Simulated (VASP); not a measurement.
# Ga3CuAg5Sn2Au (P1) in VASP: a series of runs

Ga3CuAg5Sn2Au is run at these levels: PBE; tasks: single point.

All numbers are computed with VASP 6.6.1; they aren't measurements. Logs are shortened: lines on timing, memory, paths and dates and some standing lists are left out, and cuts for length are marked.

## (1) The cell of the first run

The typed cell holds 12 atoms: a = 6.221 Å, b = 6.339 Å, c = 6.734 Å, α = 88.75°, β = 91.27°, γ = 120.40°.

## (2) Single point, PBE

Input file INCAR:

```
  PREC = Accurate
  ENCUT = 520
  EDIFF = 1E-7
  ISMEAR = 0
  SIGMA = 0.1
  LREAL = False
  LASPH = True
  NELM = 60
  ALGO = Fast
  ISIF = 2
  LWAVE = False
  LCHARG = False
  GGA = PE
  NBANDS = 84
  ISYM = 0
```

Input file KPOINTS:

```
Automatic mesh
0
Gamma
  3 3 2
  0 0 0.5
```

Input file POSCAR:

```
Ga3CuAg5Sn2Au
1.0
   -4.3388968654     -4.4583963461     -0.0079356804
   -0.0475281925      4.5138602190      4.4502624691
   -3.8502748529      3.9618386532     -3.8507127108
Cu Ga Ag Sn Au
1 3 5 2 1
Direct
    0.5181267864     -0.0254154562      0.0161182269
   -0.0654482012      0.9529910598      0.0131030873
    0.6486124397      0.8385040080      0.3463891828
    0.1853490138      0.8490043547      0.3067216390
    0.8519135463      0.1648246488      0.6837830889
    0.6503879093      0.3053912190      0.3181383460
    0.5024139685      0.5169523595      1.0030446306
   -0.0072475271      0.5302714251     -0.0115936698
    0.3382068419      0.6817181086      0.6696471726
    0.3763127180      0.1676680075      0.6998411634
    0.1573401605      0.3366485082      0.3237502190
    0.8587368271      0.6993591273      0.6262514352
```

Potentials or basis: VASP PAW PBE potentials, release 64 (Cu, Ga_d, Ag, Sn_d, Au).

The run is started by

```bash
cat potpaw_PBE.64/Cu/POTCAR potpaw_PBE.64/Ga_d/POTCAR potpaw_PBE.64/Ag/POTCAR potpaw_PBE.64/Sn_d/POTCAR potpaw_PBE.64/Au/POTCAR > POTCAR
mpirun -np 1 vasp_std > vasp.out
```

OUTCAR:

```text
PREC = Accurate
   ENCUT = 520
   EDIFF = 1E-7
   ISMEAR = 0
   LREAL = False
   LASPH = True
   NELM = 60
   ISIF = 2
   GGA = PE
   ISYM = 0

 ion  position               nearest neighbor table
   1  0.518  0.975  0.016-   3 2.63   2 2.66   4 2.68   6 2.75  10 2.78   9 2.85   7 2.86   5 2.89
                             8 3.05
   2  0.935  0.953  0.013-   1 2.66   7 2.71   5 2.74   3 2.74   4 2.76   8 2.89  11 2.98  12 2.99
                            10 3.19
   3  0.649  0.839  0.346-   1 2.63  12 2.65   2 2.74   9 2.76   5 2.91   7 2.93   6 2.96  11 3.11
                            11 3.15
   4  0.185  0.849  0.307-   1 2.68   2 2.76   8 2.78  12 2.80   6 2.88   9 2.97  11 3.16  11 3.19
                            10 3.19
   5  0.852  0.165  0.684-   2 2.74   1 2.89   8 2.90   3 2.91  11 2.94  10 2.97  12 3.01   6 3.05
                             9 3.11   9 3.14  10 3.25  12 3.38
   6  0.650  0.305  0.318-   1 2.75   7 2.86   4 2.88   8 2.92   3 2.96  10 2.98  12 3.01   5 3.05
                            11 3.06  11 3.17
   7  0.502  0.517  0.003-   2 2.71   9 2.84  10 2.84   1 2.86   6 2.86  11 2.86   3 2.93   8 3.01
                            12 3.20   8 3.21
   8  0.993  0.530  0.988-   4 2.78   9 2.86   2 2.89   5 2.90  12 2.91   6 2.92  11 2.95   7 3.01
                             1 3.05   7 3.21
   9  0.338  0.682  0.670-   3 2.76   7 2.84   1 2.85   8 2.86   4 2.97  10 2.98  11 3.02  12 3.05
                             5 3.11   5 3.14  12 3.20  10 3.39
  10  0.376  0.168  0.700-   1 2.78   7 2.84   5 2.97   6 2.98   9 2.98  12 3.12   4 3.19   2 3.19
                            12 3.22   5 3.25  11 3.26   9 3.39
  11  0.157  0.337  0.324-   7 2.86   5 2.94   8 2.95   2 2.98   9 3.02   6 3.06   3 3.11   3 3.15
                             4 3.16   6 3.17   4 3.19  10 3.26
  12  0.859  0.699  0.626-   3 2.65   4 2.80   8 2.91   2 2.99   5 3.01   6 3.01   9 3.05  10 3.12
                             7 3.20   9 3.20  10 3.22   5 3.38

IMPORTANT INFORMATION: All symmetrisations will be switched off!
NOSYMM: (Re-)initialisation of all symmetry stuff for point group C_1.

----------------------------------------------------------------------------------------

                                     Primitive cell

  volume of cell :     228.9899

  direct lattice vectors                    reciprocal lattice vectors
    -4.338896865 -4.458396346 -0.007935680    -0.152901067 -0.075626701  0.075074504
    -0.047528192  4.513860219  4.450262469    -0.075110051  0.072829808  0.150033080
    -3.850274853  3.961838653 -3.850712711    -0.086489461  0.084325145 -0.086453914

  length of vectors
     6.221204623  6.338929645  6.734149563     0.186371444  0.182908790  0.148544391

  position of ions in fractional coordinates (direct lattice)
     0.518126786  0.974584544  0.016118227
     0.934551799  0.952991060  0.013103087
     0.648612440  0.838504008  0.346389183
     0.185349014  0.849004355  0.306721639
     0.851913546  0.164824649  0.683783089
     0.650387909  0.305391219  0.318138346
     0.502413969  0.516952360  0.003044631
     0.992752473  0.530271425  0.988406330
     0.338206842  0.681718109  0.669647173
     0.376312718  0.167668007  0.699841163
     0.157340160  0.336648508  0.323750219
     0.858736827  0.699359127  0.626251435

  ion indices of the primitive-cell ions
   primitive index   ion index
                 1           1
                 2           2
                 3           3
                 4           4
                 5           5
                 6           6
                 7           7
                 8           8
                 9           9
                10          10
                11          11
                12          12

----------------------------------------------------------------------------------------

 KPOINTS: Automatic mesh

Automatic generation of k-mesh.
 Grid dimensions read from file:
 generate k-points for:    3    3    2

 Generating k-lattice:

  Cartesian coordinates                     Fractional coordinates (reciprocal lattice)
    -0.050967022 -0.025208900  0.025024835     0.333333333 -0.000000000  0.000000000
    -0.025036684  0.024276603  0.050011027     0.000000000  0.333333333  0.000000000
    -0.043244730  0.042162573 -0.043226957     0.000000000  0.000000000  0.500000000

  Length of vectors
     0.062123815  0.060969597  0.074272196

  Shift w.r.t. Gamma in fractional coordinates (k-lattice)
     0.000000000  0.000000000  0.500000000

 Subroutine IBZKPT returns following result:
 ===========================================

 Found      9 irreducible k-points:

 Following reciprocal coordinates:
            Coordinates               Weight
  0.000000 -0.000000  0.250000      2.000000
  0.333333 -0.000000  0.250000      2.000000
 -0.333333 -0.000000  0.250000      2.000000
 -0.000000  0.333333  0.250000      2.000000
  0.333333  0.333333  0.250000      2.000000
 -0.333333  0.333333  0.250000      2.000000
 -0.000000 -0.333333  0.250000      2.000000
  0.333333 -0.333333  0.250000      2.000000
 -0.333333 -0.333333  0.250000      2.000000
   k-points           NKPTS =      9   k-points in BZ     NKDIM =      9   number of bands    NBANDS=     84
   number of dos      NEDOS =    301   number of ions     NIONS =     12
   total plane-waves  NPLWV = 115200
   dimension x,y,z NGX =    48 NGY =   48 NGZ =   50
   dimension x,y,z NGXF=    96 NGYF=   96 NGZF=  100
   ions per type =               1   3   5   2   1
   NGX,Y,Z   is equivalent  to a cutoff of  12.83, 12.59, 12.34 a.u.
   NGXF,Y,Z  is equivalent  to a cutoff of  25.65, 25.18, 24.69 a.u.
 SYSTEM =  unknown system
   PREC   = accura    normal or accurate (medium, high low for compatibility)
   ISTART =      0    job   : 0-new  1-cont  2-samecut
   ICHARG =      2    charge: 1-file 2-atom 10-const
   ISPIN  =      1    spin polarized calculation?
   LNONCOLLINEAR =      F non collinear calculations
   LSORBIT =      F    spin-orbit coupling
   LASPH  =      T    aspherical Exc in radial PAW
   ENCUT  =  520.0 eV  38.22 Ry    6.18 a.u.  11.57 11.79 12.52*2*pi/ulx,y,z
   NELM   =     60;   NELMIN=  2; NELMDL= -5     # of ELM steps
   EDIFF  = 0.1E-06   stopping-criterion for ELM
   LREAL  =      F    real-space projection
   EDIFFG = 0.1E-05   stopping-criterion for IOM
   NSW    =      0    number of steps for IOM
   IBRION =     -1    ionic relax: 0-MD 1-quasi-New 2-CG
   NFREE  =      0    steps in history (QN), initial steepest desc. (CG)
   ISIF   =      2    stress and relaxation
   ISYM   =      0    0-nonsym 1-usesym 2-fastsym
   POTIM  = 0.5000    time-step for ionic-motion
   TEBEG  =    0.0;   TEEND  =   0.0 temperature during run
   PSTRESS=    0.0 pullay stress
   NELECT =     144.0000    total number of electrons
   NUPDOWN=      -1.0000    fix difference up-down
   EMIN   =  10.00;   EMAX   =-10.00  energy-range for DOS
   EFERMI =   0.00;   METHOD = LEGACY
   ISMEAR =     0;   SIGMA  =   0.10  broadening in eV -4-tet -1-fermi 0-gaus
   EFERMI_NEDOS =   21; number of points for ismear=-14 and -15
   IALGO  =     68    algorithm
   IMIX   =      4    mixing-type and parameters
     AMIX     =   0.40;   BMIX     =  1.00
     AMIX_MAG =   1.60;   BMIX_MAG =  1.00
  volume/ion in A,a.u.               =      19.08       128.78
  Fermi-wavevector in a.u.,A,eV,Ry     =   1.402567  2.650467 26.765294  1.967194
  Thomas-Fermi vector in A             =   2.525316
   LORBIT       =      0    0 simple, 1 ext, 2 COOP (PROOUT), +10 PAW based schemes
   GGA     = PE    functional components
   LHFCALC =     F    Hartree Fock is set to
   AEXX    =    0.0000 exact exchange contribution
   IVDW    =     0    specifies the selected vdW correction
   LEPSILON=     F    determine dielectric tensor
   LRPA    =     F    only Hartree local field effects (RPA)
 non-spin polarized calculation
 RMM-DIIS sequential band-by-band and
 Gauss-broadening in eV      SIGMA  =   0.10
  energy-cutoff  :      520.00
  volume of cell :      228.99
 maximum number of plane-waves:      6184
 NGX is ok and might be reduce to    48

 number of electron     143.9999988 magnetization

 Free energy of the ion-electron system (eV)
  ---------------------------------------------------
  ext. energy  EPLUGINS =         0.00000000
  ---------------------------------------------------
  free energy    TOTEN  =       -36.79302207 eV

  energy without entropy =      -36.77385888  energy(sigma->0) =      -36.78344047

 E-fermi :   7.2786     XC(G=0): -11.4340

 val. band max:        7.2696000121   @ k =  -0.3333   0.3333   0.2500
 cond. band min:       7.4783773079   @ k =   0.3333   0.3333   0.2500
 fundamental gap:      0.2087772957
 Fermi energy:         7.2786084840

 k-point     1 :       0.0000   -0.0000    0.2500
  band No.  band energies     occupation
      1     -14.2305      2.00000
      2     -14.2182      2.00000
      3     -14.1988      2.00000
      4     -14.1911      2.00000
      5     -14.1780      2.00000
      6     -13.8532      2.00000
[... 76 lines left out ...]
     83      12.7728      0.00000
     84      13.4820      0.00000

 k-point     2 :       0.3333   -0.0000    0.2500
  band No.  band energies     occupation
      1     -14.2297      2.00000
      2     -14.2169      2.00000
      3     -14.1986      2.00000
      4     -14.1910      2.00000
      5     -14.1777      2.00000
      6     -13.8527      2.00000
[... 598 lines left out ...]
     83      12.5584      0.00000
     84      13.0497      0.00000

 k-point     9 :      -0.3333   -0.3333    0.2500
  band No.  band energies     occupation
      1     -14.2293      2.00000
      2     -14.2168      2.00000
      3     -14.1985      2.00000
      4     -14.1910      2.00000
      5     -14.1771      2.00000
      6     -13.8527      2.00000
[... 76 lines left out ...]
     83      12.2322      0.00000
     84      12.9802      0.00000

------------------------ aborting loop because EDIFF is reached ----------------------------------------

  FORCE on cell =-STRESS in cart. coord.  units (eV):
  Direction    XX          YY          ZZ          XY          YZ          ZX
  --------------------------------------------------------------------------------------
  -------------------------------------------------------------------------------------
  Total       -0.1187893     -0.0517039     -0.0570720      0.0329547     -0.0144518     -0.0873290
  in kB       -0.8311349     -0.3617573     -0.3993167      0.2305748     -0.1011151     -0.6110163
  external PRESSURE =      -0.5307363 kB  Pullay stress =       0.0000000 kB

 VOLUME and BASIS-vectors are now :
 -----------------------------------------------------------------------------
  energy-cutoff  :      520.00
  volume of cell :      228.99
      direct lattice vectors                 reciprocal lattice vectors
    -4.338896865 -4.458396346 -0.007935680    -0.152901067 -0.075626701  0.075074504
    -0.047528192  4.513860219  4.450262469    -0.075110051  0.072829808  0.150033080
    -3.850274853  3.961838653 -3.850712711    -0.086489461  0.084325145 -0.086453914

 POSITION                                       TOTAL-FORCE (eV/Angst)
 -----------------------------------------------------------------------------------
     -2.35648      2.15298      4.27098        -0.013619     -0.002181     -0.008309
     -4.15067      0.18698      4.18319         0.026483      0.010743      0.005528
     -4.18781      2.26546      2.39257         0.000660     -0.001930      0.006670
     -2.02552      4.22111      2.59572        -0.018107      0.015018      0.003700
     -6.33695     -0.34513     -1.90630         0.006336     -0.000884      0.006308
     -4.06140     -0.26078      0.12885        -0.003559     -0.008975      0.000762
     -2.21621      0.10555      2.28486        -0.010239      0.003143      0.008125
     -8.13829      1.88339     -1.45410        -0.000830     -0.012327     -0.006577
     -4.07817      4.22235      0.45252         0.000495     -0.007362     -0.005629
     -4.33533      1.85174     -1.95171         0.019149      0.004230     -0.001425
     -1.94521      2.10075      0.25026        -0.004765     -0.004792     -0.008178
     -6.17045      1.80933      0.69400        -0.002004      0.005318     -0.000977
 -----------------------------------------------------------------------------------
    total drift:                                0.000650     -0.000415     -0.000256

  FREE ENERGIE OF THE ION-ELECTRON SYSTEM (eV)
  ---------------------------------------------------
  free  energy   TOTEN  =       -36.7930220661 eV

  energy  without entropy=      -36.7738588796  energy(sigma->0) =      -36.78344047
```

It took 7.9 min on 1 thread of Intel Xeon Platinum 8375C at 2.90GHz (Ice Lake), shared host; peak memory 0.43 GiB.

Results:

* Free energy: -36.7930 eV
* Pressure: -0.1 GPa
* Largest force: 0.029 eV/Å
* Band gap on the k mesh: zero (bands 72 and 73 overlap by 0.56 eV)

Forces on the atoms (eV/Å):
```
Cu  -0.014 -0.002 -0.008
Ga   0.026  0.011  0.006
Ga   0.001 -0.002  0.007
Ga  -0.018  0.015  0.004
Ag   0.006 -0.001  0.006
Ag  -0.004 -0.009  0.001
Ag  -0.010  0.003  0.008
Ag  -0.001 -0.012 -0.007
Ag   0.000 -0.007 -0.006
Sn   0.019  0.004 -0.001
Sn  -0.005 -0.005 -0.008
Au  -0.002  0.005 -0.001
```

Stress tensor (GPa, compression positive):
```
-0.08  0.02 -0.06
 0.02 -0.04 -0.01
-0.06 -0.01 -0.04
```

Caveat: the k points lie up to 0.47 Å⁻¹ apart, too coarse for converged energies and pressures of a metal; spin-orbit coupling is left out, which moves the levels of the heavy elements.

## (3) Single point, PBE

This run uses another cell than the first one, of 18.82 Å³/atom.

Input file INCAR:

```
SYSTEM = Ga3CuAg5Sn2Au
ALGO = Fast ; EDIFF = 1E-6
ENCUT = 520 ; GGA = PE
ISIF = 2 ; ISMEAR = 0
ISYM = 0 ; LASPH = .TRUE.
LCHARG = .TRUE. ; LELF = .TRUE.
LREAL = .FALSE. ; LVHAR = .TRUE.
LWAVE = .FALSE. ; NBANDS = 84
NELM = 80 ; PREC = Accurate
SIGMA = 0.1
```

Input file KPOINTS:

```
k-points
0
G
  4 4 3
  0 0 0
```

Input file POSCAR:

```
Ga3CuAg5Sn2Au
1.0
   -4.2267627413     -4.2529162842      0.0545923367
   -0.0386333340      4.2361854917      4.1797003138
   -4.1833529694      4.2541091824     -4.1713567443
Cu Ga Ag Sn Au
1 3 5 2 1
Direct
    0.3354324094      0.1613507684      0.6782428381
    0.5041025891      0.0196867211      0.9893073786
    0.0061951054      0.0178239466      0.0047715199
    0.1782130247      0.8583515317      0.3702556176
    0.6576306114      0.3299778169      0.3336365805
    0.4956154407      0.4877794463      0.9875499246
    0.8243175417      0.6504117531      0.6603814699
    0.3318845255      0.6557318564      0.6600289844
    0.6462951921      0.8213089428      0.3077653179
    0.8302195519      0.1461143376      0.6506319003
    0.0197145822      0.5348472740      0.0256190518
    0.1724844590      0.3092276335      0.3355877329
```

Potentials or basis: VASP PAW PBE potentials, release 64 (Cu, Ga_d, Ag, Sn_d, Au).

The run is started by

```bash
cat potpaw_PBE.64/Cu/POTCAR potpaw_PBE.64/Ga_d/POTCAR potpaw_PBE.64/Ag/POTCAR potpaw_PBE.64/Sn_d/POTCAR potpaw_PBE.64/Au/POTCAR > POTCAR
mpirun -np 1 vasp_std > vasp.out
```

Wall time 21 min (1 thread of Intel Xeon Platinum 8375C at 2.90GHz (Ice Lake), shared host); peak memory 0.65 GiB.

It converged, with:

```yaml
Free_energy: -36.6836 eV
Pressure: 0.0 GPa
Largest_force: 0.028 eV/Å
Band_gap_on_the_k_mesh: zero (bands 72 and 73 overlap by 1.33 eV)
```

Forces in eV/Å, atoms in the order of the input:
```
Cu  -0.011  0.002 -0.025
Ga  -0.005  0.004 -0.001
Ga   0.004 -0.008  0.003
Ga   0.002 -0.006  0.021
Ag   0.003  0.009  0.007
Ag   0.003 -0.004  0.002
Ag  -0.011  0.005 -0.008
Ag  -0.008  0.002 -0.002
Ag   0.000 -0.001 -0.008
Sn   0.000  0.005 -0.006
Sn   0.022 -0.018  0.002
Au  -0.001  0.010  0.016
```

Stress tensor (GPa, compression positive):
```
 0.00 -0.09  0.08
-0.09 -0.04 -0.02
 0.08 -0.02  0.12
```

Levels at points of the mesh, in eV from the Fermi level:
```
           k point  band 69  band 70  band 71  band 72  band 73  band 74  band 75  band 76
(0.00, 0.00, 0.00)    -1.58    -1.45    -1.15    -1.13    -0.57    -0.33    -0.09     1.04
(0.50, 0.00, 0.00)    -1.15    -1.07    -0.84    -0.32     1.00     1.15     1.56     1.92
(0.00, 0.50, 0.00)    -1.10    -0.94    -0.81    -0.32     0.86     1.16     1.41     2.10
(0.50, 0.50, 0.00)    -1.20    -0.95    -0.78    -0.25     1.05     1.20     1.59     1.88
```

Caveat: spin-orbit coupling is left out, which moves the levels of the heavy elements.

The gap in the log of VASP goes by the Fermi energy; the results here count the filled bands.